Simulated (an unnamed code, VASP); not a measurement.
# Two plane-wave programs on CaO

```xyz
4
Lattice="-0.0004 2.4147 2.4160 2.4155 2.4139 0.0004 -2.4198 4.8315 -2.4177" Properties=species:S:1:pos:R:3 pbc="T T T"
Ca   -0.0007    0.0017    0.0005
Ca   -0.0030    4.8309   -0.0008
O    -0.0026    7.2442   -0.0010
O    -0.0008    2.4133   -0.0006
```

Change from the starting cell: cell x2, atoms moved at random (sigma 0.15 Å) and cell strained at random (1.5 %), then relaxed without symmetry.

Alike in both runs: functional PBE; k mesh 6 × 6 × 6; occupations gaussian, width 0.1 eV; no spin polarisation.

The unnamed code relaxed the structure, and its values are those at the end. VASP's run is a single point on that final structure, the one shown.

|  | VASP | unnamed code |
| --- | --- | --- |
| version | VASP 6.6.1 | unnamed code |
| potentials or method | VASP PAW PBE potentials, release 64 (Ca_sv, O) | scalar-relativistic, plane waves, PAW |
| plane-wave cutoff (eV) | 520 | 420 |
| valence electrons in the cell | 32 | 32 |

```tsv
	VASP	unnamed code	unnamed code less VASP
gap on the k mesh at the Fermi level (eV)	3.64	3.65	+0.018
least direct gap on the mesh (eV)	4.01	4.03	+0.017
pressure (GPa)	0.5	-0.1	-0.55
rms of the force components (eV/Å)	0.005	0.005	-0.0003
```

The functional is the same, so the differences come from potentials, cutoffs and numerics.

Run times:

- unnamed code: 42 s of wall time on 1 thread of an Intel Xeon at 2.7 GHz, started by `dft run input.yaml --threads 1 --pin off --max-ram 2560MiB --backend cpu --events-out ev --progress --plain --runs-dir out`.

Each time is that of a single run on a shared host, so it is rough. The unnamed code's time covers its whole relaxation, of 4 steps. The unnamed code was a development build. These times show the scale of the cost.
